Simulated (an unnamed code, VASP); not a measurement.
**TeO4 in VASP and in the unnamed code**

```
Te O
1.0
    -2.68611    2.68611    2.68611
     2.68611   -2.68611    2.68611
     2.68611    2.68611   -2.68611
Te O
1 4
Direct
  0.00000 0.00000 0.00000
  0.40106 0.40106 0.40106
  0.59894 0.00000 0.00000
  0.00000 0.00000 0.59894
  0.00000 0.59894 0.00000
```

Change from the starting cell: species swapped into the GeF4 type (I-43m, No. 217).

Alike in both runs: functional PBE; k mesh 4 × 4 × 4; occupations gaussian, width 0.2 eV; no spin polarisation.

The unnamed code relaxed the structure, and its values are those at the end. VASP's run is a single point on that final structure, the one shown.

|  | VASP | unnamed code |
| --- | --- | --- |
| version | VASP 6.6.1 | unnamed code |
| potentials or method | VASP PAW PBE potentials, release 64 (Te, O) | scalar-relativistic, plane waves, PAW |
| plane-wave cutoff (eV) | 600 | 420 |
| valence electrons in the cell | 30 | 40 |

The unnamed code gave:

- gap on the k mesh at the Fermi level (eV): none
- pressure (GPa): -0.4
- rms of the force components (eV/Å): 0.066

Question: Which values does VASP return?

Answer: gap on the k mesh at the Fermi level (eV): none; pressure (GPa): -0.2; rms of the force components (eV/Å): 0.137.

A gap of «none» marks a metal or a gap that the smearing closes. With one functional, cell and mesh, what is left measures potentials, basis and numerics. VASP's potentials hold 30 valence electrons a cell and the unnamed code's 40, so a difference there can come from the potentials and not from the codes.

The k mesh is coarse, so the values compare programs but aren't converged. Spin-orbit coupling is off throughout.

How long it took:

|  | VASP | unnamed code |
| --- | --- | --- |
| wall time | not given | 11 s |
| run on | 1 core | 1 thread |
| processor | Intel Xeon 8259CL | AMD EPYC 7R43 (Zen 3) |
| launch command | `mpirun -np 1 vasp_std > vasp.out` | `dft run input.yaml --threads 1 --pin off --max-ram 2560MiB --backend cpu --events-out ev --progress --plain --runs-dir out` |

Each run was timed once on a host shared with other jobs, which can slow it. The unnamed code's time covers its whole relaxation, of 5 steps. The unnamed code was a development build.
